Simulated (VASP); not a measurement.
Set up this calculation in VASP 6.6.1, as the native input.

* Task: single point
* Functional: PBE
* Potentials or basis: VASP PAW PBE potentials, release 64 (Al, B, P)
* Cutoff: 500 eV
* k mesh: 4 × 4 × 4
* Occupations: gaussian, width 0.1 eV
* Spin: no spin polarisation
* Dipole correction: no
* Further INCAR settings: ALGO = Normal; EDIFF = 1e-06; NBANDS = 26

The structure of AlB3P4 lies in POSCAR:

```
AlB3P4
1.0
    4.8189776759      0.0000000000      0.0000000000
    0.0000000000      4.8189776759      0.0000000000
    0.0000000000      0.0000000000      4.8189776759
Al B P
1 3 4
Direct
    0.5000000000      0.5000000000      0.5000000000
    0.0000000000      0.0000000000      0.5000000000
    0.0000000000      0.5000000000      0.0000000000
    0.5000000000      0.0000000000      0.0000000000
    0.2316679897      0.2316679897      0.2316679897
    0.2316679897      0.7683320103      0.7683320103
    0.7683320103      0.2316679897      0.7683320103
    0.7683320103      0.7683320103      0.2316679897
```

The input as run:

INCAR

```
SYSTEM = AlB3P4
ALGO = Normal
EDIFF = 1E-6
ENCUT = 500
GGA = PE
GGA_COMPAT = .False.
ISIF = 2
ISMEAR = 0
LASPH = .True.
LCHARG = .False.
LREAL = .False.
LWAVE = .False.
NBANDS = 26
NELM = 120
PREC = Accurate
SIGMA = 0.1
```

KPOINTS

```
k-points
0
Gamma
  4 4 4
  0 0 0
```

Potentials or basis: VASP PAW PBE potentials, release 64 (Al, B, P).

Launch:

```console
$ cat potpaw_PBE.64/Al/POTCAR potpaw_PBE.64/B/POTCAR potpaw_PBE.64/P/POTCAR > POTCAR
$ mpirun -np 1 vasp_std > vasp.out
```

It gave:

```yaml
Pressure: -0.4 GPa
Largest_force: 0.011 eV/Å
Band_gap_on_the_k_mesh: 0.96 eV
```

Run time: 24 s on 1 thread of Intel Xeon 8481C, on a shared host, peak memory 0.21 GiB.
